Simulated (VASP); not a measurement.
Input of a VASP 6.6.1 run:

Contents of INCAR:

```
PREC = Accurate
ENCUT = 600
EDIFF = 1E-7
ISMEAR = -1
SIGMA = 0.05
LREAL = F
LASPH = T
NELM = 80
ALGO = Normal
ISIF = 8
LWAVE = F
LCHARG = F
IBRION = 2
NSW = 80
EDIFFG = -0.01
```

KPOINTS

```
regular mesh
0
Gamma
  6 6 6
```

The input POSCAR:

```
Pt
1.0
    3.9200000000      0.0000000000      0.0000000000
    0.0000000000      3.9200000000      0.0000000000
    0.0000000000      0.0000000000      3.9200000000
Pt
4
Direct
    0.0000000000      0.0000000000      0.0000000000
    0.0000000000      0.5000000000      0.5000000000
    0.5000000000      0.0000000000      0.5000000000
    0.5000000000      0.5000000000      0.0000000000
```

Potentials or basis: VASP PAW LDA potentials, release 64 (Pt).

The run is started by

```console
$ cat potpaw_LDA.64/Pt/POTCAR > POTCAR
$ mpirun -np 1 vasp_std > vasp.out
```

**Question.** Estimate the band gap on the k mesh.

**Answer.** Zero (bands 20 and 21 overlap by 0.97 eV).

**Question.** Predict the space group after relaxing (to 0.1 Å).

**Answer.** Fm-3m (No. 225).

The path:
```csv
step,energy change (eV),largest force (eV/Å),pressure (GPa),volume (Å³)
1,0.0000,0.0000,-4.52,60.24
2,0.1156,0.0000,16.02,56.61
3,-0.0132,0.0000,-0.09,59.33
```

Caveat: the highest band is partly filled, so the run has too few bands; spin-orbit coupling is left out, which moves the levels of the heavy elements.

Time and hardware: the LDA cell relaxation behind this (4 atoms in its input) took 23 s of wall time on one MPI rank of Intel Xeon 6975P-C (Granite Rapids). The host was shared with other jobs.
